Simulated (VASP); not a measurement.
# Hg (P6/mmm) in VASP: a series of runs

Runs on Hg. Level: PBE. Tasks: single point.

Program: VASP 6.6.1. These are calculated values, not measurements. Logs are shortened: lines on timing, memory, paths and dates and some standing lists are left out, and cuts for length are marked.

### Step 1. The cell of the first run

Symmetry: P6/mmm, No. 191, hexagonal system. The conventional cell has a = 2.802 Å, b = 2.802 Å, c = 2.705 Å, α = 90.00°, β = 90.00°, γ = 120.00°. Within 3.6 Å of Hg (site symmetry 6/mmm) lie 8 Hg at 2.71 to 2.80 Å.

### Step 2. Single point, PBE

INCAR

```
  ALGO = Normal
  EDIFF = 1E-7
  ENCUT = 520
  GGA = PE
  ISIF = 2
  ISMEAR = -1
  LASPH = True
  LCHARG = False
  LREAL = False
  LWAVE = False
  NBANDS = 12
  NELM = 80
  PREC = Accurate
  SIGMA = 0.05
```

KPOINTS

```
k-points
0
Gamma
  16 16 14
```

POSCAR

```
Hg
1.0
    2.8017333683      0.0000000000      0.0000000000
   -1.4008666841      2.4263722715      0.0000000000
    0.0000000000      0.0000000000      2.7052285339
Hg
1
Direct
    0.0000000000      0.0000000000      0.0000000000
```

Potentials or basis: VASP PAW PBE potentials, release 64 (Hg).

Launch:

```
> cat potpaw_PBE.64/Hg/POTCAR > POTCAR
> mpirun -np 1 vasp_std > vasp.out
```

OUTCAR:

```text
EDIFF = 1E-7
   ENCUT = 520
   GGA = PE
   ISIF = 2
   ISMEAR = -1
   LASPH = True
   LREAL = False
   NELM = 80
   PREC = Accurate

 ion  position               nearest neighbor table
   1  0.000  0.000  0.000-

  LATTYP: Found a hexagonal cell.
 ALAT       =     2.8017333683
 C/A-ratio  =     0.9655553110

  Lattice vectors:

 A1 = (   2.8017333683,   0.0000000000,   0.0000000000)
 A2 = (  -1.4008666841,   2.4263722715,   0.0000000000)
 A3 = (   0.0000000000,   0.0000000000,   2.7052285339)

Analysis of symmetry for initial positions (statically):
=====================================================================
 Subroutine PRICEL returns:
 Original cell was already a primitive cell.

 Routine SETGRP: Setting up the symmetry group for a
 hexagonal supercell.

 Subroutine GETGRP returns: Found 24 space group operations
 (whereof 24 operations were pure point group operations)
 out of a pool of 24 trial point group operations.

The static configuration has the point symmetry D_6h.

Analysis of symmetry for dynamics (positions and initial velocities):
=====================================================================
 Subroutine PRICEL returns:
 Original cell was already a primitive cell.

 Routine SETGRP: Setting up the symmetry group for a
 hexagonal supercell.

 Subroutine GETGRP returns: Found 24 space group operations
 (whereof 24 operations were pure point group operations)
 out of a pool of 24 trial point group operations.

The dynamic configuration has the point symmetry D_6h.

 Subroutine INISYM returns: Found 24 space group operations
 (whereof 24 operations are pure point group operations),
 and found     1 'primitive' translations

----------------------------------------------------------------------------------------

                                     Primitive cell

  volume of cell :      18.3903

  direct lattice vectors                    reciprocal lattice vectors
     2.801733368  0.000000000  0.000000000     0.356921901  0.206068956  0.000000000
    -1.400866684  2.426372272  0.000000000     0.000000000  0.412137911  0.000000000
     0.000000000  0.000000000  2.705228534     0.000000000  0.000000000  0.369654537

  length of vectors
     2.801733368  2.801733368  2.705228534     0.412137911  0.412137911  0.369654537

  position of ions in fractional coordinates (direct lattice)
     0.000000000  0.000000000  0.000000000

  ion indices of the primitive-cell ions
   primitive index   ion index
                 1           1

----------------------------------------------------------------------------------------

 KPOINTS: k-points

Automatic generation of k-mesh.
 Grid dimensions read from file:
 generate k-points for:   16   16   14

 Generating k-lattice:

  Cartesian coordinates                     Fractional coordinates (reciprocal lattice)
     0.022307619  0.012879310  0.000000000     0.062500000  0.000000000  0.000000000
     0.000000000  0.025758619  0.000000000     0.000000000  0.062500000  0.000000000
     0.000000000  0.000000000  0.026403895     0.000000000  0.000000000  0.071428571

  Length of vectors
     0.025758619  0.025758619  0.026403895

  Shift w.r.t. Gamma in fractional coordinates (k-lattice)
     0.000000000  0.000000000  0.000000000

 Subroutine IBZKPT returns following result:
 ===========================================

 Found    240 irreducible k-points:

 Following reciprocal coordinates:
            Coordinates               Weight
  0.000000  0.000000  0.000000      1.000000
  0.062500  0.000000  0.000000      6.000000
  0.125000  0.000000  0.000000      6.000000
  0.187500 -0.000000  0.000000      6.000000
  0.250000  0.000000  0.000000      6.000000
  0.312500  0.000000  0.000000      6.000000
[... 16 lines left out ...]
  0.187500  0.187500  0.000000      6.000000
  0.250000  0.187500  0.000000     12.000000
 [... further k-points ...]
   k-points           NKPTS =    240   k-points in BZ     NKDIM =    240   number of bands    NBANDS=     12
   number of dos      NEDOS =    301   number of ions     NIONS =      1
   total plane-waves  NPLWV =  11520
   dimension x,y,z NGX =    24 NGY =   24 NGZ =   20
   dimension x,y,z NGXF=    48 NGYF=   48 NGZF=   40
   ions per type =               1
   NGX,Y,Z   is equivalent  to a cutoff of  14.24, 14.24, 12.29 a.u.
   NGXF,Y,Z  is equivalent  to a cutoff of  28.48, 28.48, 24.58 a.u.
 SYSTEM =  unknown system
   PREC   = accura    normal or accurate (medium, high low for compatibility)
   ISTART =      0    job   : 0-new  1-cont  2-samecut
   ICHARG =      2    charge: 1-file 2-atom 10-const
   ISPIN  =      1    spin polarized calculation?
   LNONCOLLINEAR =      F non collinear calculations
   LSORBIT =      F    spin-orbit coupling
   LASPH  =      T    aspherical Exc in radial PAW
   ENCUT  =  520.0 eV  38.22 Ry    6.18 a.u.   5.21  5.21  5.03*2*pi/ulx,y,z
   NELM   =     80;   NELMIN=  2; NELMDL= -5     # of ELM steps
   EDIFF  = 0.1E-06   stopping-criterion for ELM
   LREAL  =      F    real-space projection
   EDIFFG = 0.1E-05   stopping-criterion for IOM
   NSW    =      0    number of steps for IOM
   IBRION =     -1    ionic relax: 0-MD 1-quasi-New 2-CG
   NFREE  =      0    steps in history (QN), initial steepest desc. (CG)
   ISIF   =      2    stress and relaxation
   ISYM   =      2    0-nonsym 1-usesym 2-fastsym
   POTIM  = 0.5000    time-step for ionic-motion
   TEBEG  =    0.0;   TEEND  =   0.0 temperature during run
   PSTRESS=    0.0 pullay stress
   NELECT =      12.0000    total number of electrons
   NUPDOWN=      -1.0000    fix difference up-down
   EMIN   =  10.00;   EMAX   =-10.00  energy-range for DOS
   EFERMI =   0.00;   METHOD = LEGACY
   ISMEAR =    -1;   SIGMA  =   0.05  broadening in eV -4-tet -1-fermi 0-gaus
   EFERMI_NEDOS =   21; number of points for ismear=-14 and -15
   IALGO  =     38    algorithm
   IMIX   =      4    mixing-type and parameters
     AMIX     =   0.40;   BMIX     =  1.00
     AMIX_MAG =   1.60;   BMIX_MAG =  1.00
  volume/ion in A,a.u.               =      18.39       124.10
  Fermi-wavevector in a.u.,A,eV,Ry     =   1.419948  2.683313 27.432788  2.016253
  Thomas-Fermi vector in A             =   2.540915
   LORBIT       =      0    0 simple, 1 ext, 2 COOP (PROOUT), +10 PAW based schemes
   GGA     = PE    functional components
[... 5 lines left out ...]
 non-spin polarized calculation
  energy-cutoff  :      520.00
  volume of cell :       18.39
 maximum number of plane-waves:       515
 NGX is ok and might be reduce to    24

 number of electron      12.0000001 magnetization

 Free energy of the ion-electron system (eV)
  ---------------------------------------------------
  ext. energy  EPLUGINS =         0.00000000
  ---------------------------------------------------
  free energy    TOTEN  =         0.58238449 eV

  energy without entropy =        0.58495115  energy(sigma->0) =        0.58366782

 E-fermi :   5.4210     XC(G=0): -12.2258

 val. band max:        5.3962764879   @ k =   0.3125   0.0000   0.5000
 cond. band min:       5.4516418202   @ k =   0.3125   0.2500   0.3571
 fundamental gap:      0.0553653323
 Fermi energy:         5.4210495289

 k-point     1 :       0.0000    0.0000    0.0000
  band No.  band energies     occupation
      1      -6.3747      2.00000
      2      -4.8617      2.00000
      3      -3.0871      2.00000
      4      -3.0871      2.00000
      5      -0.9441      2.00000
      6      -0.9441      2.00000
      7      16.3332      0.00000
      8      19.5289      0.00000
      9      22.0114      0.00000
     10      22.0114      0.00000
     11      22.5748      0.00000
     12      27.5199      0.00000

 k-point     2 :       0.0625    0.0000    0.0000
  band No.  band energies     occupation
      1      -6.2437      2.00000
      2      -4.8303      2.00000
      3      -3.1332      2.00000
      4      -3.0090      2.00000
      5      -1.0029      2.00000
      6      -0.9554      2.00000
      7      16.5314      0.00000
      8      19.4463      0.00000
      9      20.7947      0.00000
     10      21.5222      0.00000
     11      22.9423      0.00000
     12      28.0714      0.00000

 k-point     3 :       0.1250    0.0000    0.0000
  band No.  band energies     occupation
      1      -5.8717      2.00000
      2      -4.7374      2.00000
      3      -3.2418      2.00000
      4      -2.7817      2.00000
      5      -1.1662      2.00000
      6      -0.9878      2.00000
      7      17.1079      0.00000
      8      17.9414      0.00000
      9      20.2254      0.00000
     10      20.4171      0.00000
     11      23.0580      0.00000
     12      28.9737      0.00000
[... 286 lines left out ...]
 k-point    23 :       0.1875    0.1875    0.0000
  band No.  band energies     occupation
      1      -4.4890      2.00000
      2      -3.7551      2.00000
      3      -3.5573      2.00000
      4      -1.8683      2.00000
      5      -1.2681      2.00000
      6      -0.5023      2.00000
      7      11.1667      0.00000
      8      13.3509      0.00000
      9      20.9054      0.00000
     10      22.1768      0.00000
     11      25.3673      0.00000
     12      29.2345      0.00000

 k-point    24 :       0.2500    0.1875    0.0000
  band No.  band energies     occupation
      1      -4.3500      2.00000
      2      -3.9294      2.00000
      3      -2.9264      2.00000
      4      -1.9979      2.00000
      5      -1.3735      2.00000
      6       0.6088      2.00000
      7       9.1835      0.00000
      8      12.1133      0.00000
      9      22.1246      0.00000
     10      22.2933      0.00000
     11      26.3781      0.00000
     12      28.7699      0.00000

 [... further k-points ...]

------------------------ aborting loop because EDIFF is reached ----------------------------------------

  FORCE on cell =-STRESS in cart. coord.  units (eV):
  Direction    XX          YY          ZZ          XY          YZ          ZX
  --------------------------------------------------------------------------------------
  -------------------------------------------------------------------------------------
  Total        4.7889630      4.7889630      4.7932774      0.0000000      0.0000000      0.0000000
  in kB      417.2188024    417.2188024    417.5946754      0.0000000      0.0000000      0.0000000
  external PRESSURE =     417.3440934 kB  Pullay stress =       0.0000000 kB

 VOLUME and BASIS-vectors are now :
 -----------------------------------------------------------------------------
  energy-cutoff  :      520.00
  volume of cell :       18.39
      direct lattice vectors                 reciprocal lattice vectors
     2.801733368  0.000000000  0.000000000     0.356921901  0.206068956  0.000000000
    -1.400866684  2.426372272  0.000000000     0.000000000  0.412137911  0.000000000
     0.000000000  0.000000000  2.705228534     0.000000000  0.000000000  0.369654537

 POSITION                                       TOTAL-FORCE (eV/Angst)
 -----------------------------------------------------------------------------------
      0.00000      0.00000      0.00000         0.000000      0.000000      0.000000
 -----------------------------------------------------------------------------------
    total drift:                                0.000000      0.000000      0.000000

  FREE ENERGIE OF THE ION-ELECTRON SYSTEM (eV)
  ---------------------------------------------------
  free  energy   TOTEN  =         0.5823844873 eV

  energy  without entropy=        0.5849511476  energy(sigma->0) =        0.58366782
```

Run time: 51 s. Hardware: 1 thread of Intel Xeon Platinum 8275CL at 3.00GHz (Skylake/Cascade Lake), shared host; peak memory 0.17 GiB.

What came out:

| Item | Value |
| --- | --- |
| Free energy | 0.5824 eV |
| Pressure | 41.7 GPa |
| Band gap on the k mesh | zero (bands 6 and 7 overlap by 6.14 eV) |

Caveat: the cell stands under pressure; spin-orbit coupling is left out, which moves the levels of the heavy elements.

### Step 3. Single point, PBE

INCAR

```
SYSTEM = Hg
PREC = Accurate
ENCUT = 520
EDIFF = 1E-6
ISMEAR = -1
SIGMA = 0.05
LREAL = .FALSE.
LASPH = .TRUE.
NELM = 60
ALGO = Normal
ISIF = 2
LWAVE = .FALSE.
LCHARG = .FALSE.
GGA = PE
NBANDS = 12
```

KPOINTS

```
Automatic mesh
0
G
  16 16 14
  0 0 0
```

POSCAR

```
Hg
1.0
    2.8015210872      0.0000000000      0.0000000000
   -1.4007605436      2.4261884308      0.0000000000
    0.0000000000      0.0000000000      2.7050373142
Hg
1
Direct
    0.0000000000      0.0000000000      0.0000000000
```

Potentials or basis: VASP PAW PBE potentials, release 64 (Hg).

Launch:

```
> cat potpaw_PBE.64/Hg/POTCAR > POTCAR
> mpirun -np 1 vasp_std > vasp.out
```

Wall time 37 s (1 thread of Intel Xeon Platinum 8275CL at 3.00GHz (Skylake/Cascade Lake), shared host); peak memory 0.17 GiB.

The run converged. Its results:

* Free energy: 0.5835 eV
* Pressure: 41.8 GPa
* Band gap on the k mesh: zero (bands 6 and 7 overlap by 6.14 eV)

Levels at points of the mesh, in eV from the Fermi level:
| k point | band 3 | band 4 | band 5 | band 6 | band 7 | band 8 | band 9 | band 10 |
| --- | --- | --- | --- | --- | --- | --- | --- | --- |
| (0.00, 0.00, 0.00) | -8.51 | -8.51 | -6.37 | -6.37 | 10.91 | 14.11 | 16.59 | 16.59 |
| (0.50, 0.00, 0.00) | -7.70 | -6.66 | -6.04 | -3.18 | -1.07 | 9.49 | 15.98 | 16.03 |
| (0.00, 0.00, 0.50) | -8.27 | -7.53 | -7.53 | -3.96 | -2.47 | 17.14 | 19.35 | 19.84 |
| (0.50, 0.00, 0.50) | -8.01 | -5.94 | -5.48 | 1.13 | 1.93 | 4.13 | 9.46 | 14.24 |

Caveat: the cell stands under pressure; spin-orbit coupling is left out, which moves the levels of the heavy elements.

The gap in the log of VASP goes by the Fermi energy; the results here count the filled bands.